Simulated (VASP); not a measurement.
Wanted: the native input for a VASP 6.6.1 run.

| Item | Value |
| --- | --- |
| Task | single point |
| Functional | PBE |
| Potentials or basis | VASP PAW PBE potentials, release 64 (B, Pd) |
| Cutoff | 500 eV |
| k mesh | 6 × 6 × 6 |
| Occupations | gaussian, width 0.1 eV |
| Spin | no spin polarisation |
| Dipole correction | no |
| Further INCAR settings | ALGO = Normal; EDIFF = 1e-06; NBANDS = 15 |

The structure of B2Pd lies in POSCAR:

```
B2Pd
1.0
    0.0000000000      2.5220934547      2.5220934547
    2.5220934547      0.0000000000      2.5220934547
    2.5220934547      2.5220934547      0.0000000000
B Pd
2 1
Direct
    0.2500000000      0.2500000000      0.2500000000
    0.7500000000      0.7500000000      0.7500000000
    0.0000000000      0.0000000000      0.0000000000
```

These files were run (other wordings do the same):

INCAR

```
SYSTEM = B2Pd
ALGO     = Normal         ! electronic algorithm
EDIFF    = 1E-6           ! SCF threshold, eV
ENCUT    = 500            ! plane-wave cutoff, eV
GGA      = PE             ! functional
GGA_COMPAT= .FALSE.      
ISIF     = 2              ! what is computed and relaxed
ISMEAR   = 0              ! smearing method
LASPH    = .TRUE.         ! aspherical terms in the spheres
LCHARG   = .TRUE.         ! write CHGCAR
LELF     = .TRUE.         ! ELF
LREAL    = .FALSE.        ! projectors in reciprocal space
LVHAR    = .TRUE.       
LWAVE    = .FALSE.        ! write WAVECAR
NBANDS   = 15             ! bands
NELM     = 120            ! most SCF steps
PREC     = Accurate       ! precision mode
SIGMA    = 0.1            ! smearing width, eV
```

KPOINTS

```
k-points
0
G
  6 6 6
  0 0 0
```

Potentials or basis: VASP PAW PBE potentials, release 64 (B, Pd).

Launch:

```sh
$ cat potpaw_PBE.64/B/POTCAR potpaw_PBE.64/Pd/POTCAR > POTCAR
$ mpirun -np 1 vasp_std > vasp.out
```

It gave:

* Pressure: 0.0 GPa
* Band gap on the k mesh: zero (bands 8 and 9 overlap by 6.75 eV)

It took 16 s on 1 thread of Intel Xeon 8481C, with other jobs on the host, peak memory 0.15 GiB.
